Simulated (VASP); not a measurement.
Write the native input for VASP 6.6.1 that does the following.

| Quantity | Value |
| --- | --- |
| Task | relaxation of the atoms |
| Functional | PBE |
| Potentials or basis | VASP PAW PBE potentials, release 64 (Al, Cl) |
| Cutoff | 520 eV |
| k mesh | 6 × 6 × 1 |
| Occupations | gaussian, width 0.1 eV |
| Spin | no spin polarisation |
| Dipole correction | yes |
| Atoms held fixed (from 0) | [0, 1, 2, 3, 4, 5, 6, 7, 8, 9, 10, 11] |
| Further INCAR settings | ALGO = Fast; EDIFF = 1e-07; IBRION = 2; EDIFFG = -0.025; NSW = 36 |
| Atoms held along some axes (from 0) | atom 12 along a and b |

The structure of Al12Cl lies in POSCAR:

```
Al12Cl
1.0
    5.7143028096      0.0000000000      0.0000000000
   -2.8571514048      4.9487313980      0.0000000000
    0.0000000000      0.0000000000     20.1016424764
Al Cl
12 1
Selective dynamics
Direct
    0.3333333333      0.1666666667      0.1989887147  F F F
    0.3333333333      0.6666666667      0.1989887147  F F F
    0.8333333333      0.1666666667      0.1989887147  F F F
    0.8333333333      0.6666666667      0.1989887147  F F F
    0.1666666667      0.3333333333      0.3134533099  F F F
    0.1666666667      0.8333333333      0.3134533099  F F F
    0.6666666667      0.3333333333      0.3134533099  F F F
    0.6666666667      0.8333333333      0.3134533099  F F F
    0.0000000000      0.0000000000      0.4279074452  F F F
    0.0000000000      0.5000000000      0.4279074452  F F F
    0.5000000000      0.0000000000      0.4279074452  F F F
    0.5000000000      0.5000000000      0.4279074452  F F F
    0.0000000000      0.2500000000      0.5195832450  F F T
```

The input as run:

INCAR

```
SYSTEM = Al12Cl
PREC     = Accurate       ! precision mode
ENCUT    = 520            ! plane-wave cutoff, eV
EDIFF    = 1E-7           ! SCF threshold, eV
ISMEAR   = 0              ! smearing method
SIGMA    = 0.1            ! smearing width, eV
LREAL    = .False.        ! projectors in reciprocal space
LASPH    = .True.         ! aspherical terms in the spheres
NELM     = 100            ! most SCF steps
ALGO     = Fast           ! electronic algorithm
ISIF     = 2              ! what is computed and relaxed
LWAVE    = .False.        ! write WAVECAR
LCHARG   = .False.        ! write CHGCAR
LDIPOL   = .True.       
IDIPOL   = 3            
DIPOL    = 0.5 0.5 0.329
GGA      = PE             ! functional
IBRION   = 2              ! ionic algorithm
NSW      = 36             ! ionic steps
EDIFFG   = -0.025         ! ionic threshold
KPAR     = 4
```

KPOINTS

```
Automatic mesh
0
Gamma
  6 6 1
  0 0 0
```

Potentials or basis: VASP PAW PBE potentials, release 64 (Al, Cl).

Command:

```console
$ cat potpaw_PBE.64/Al/POTCAR potpaw_PBE.64/Cl/POTCAR > POTCAR
$ mpirun -np 4 vasp_std > vasp.out
```

Results of the run:

The energy gained by relaxing is 14.1 meV/atom and the ionic steps are 4. The band gap on the k mesh is zero (an odd number of electrons rules out a gap without spin polarisation).

It took 12 min on 4 MPI ranks on Oxide Virtual Turin-like Processor, on a shared host, peak memory 0.71 GiB a rank.
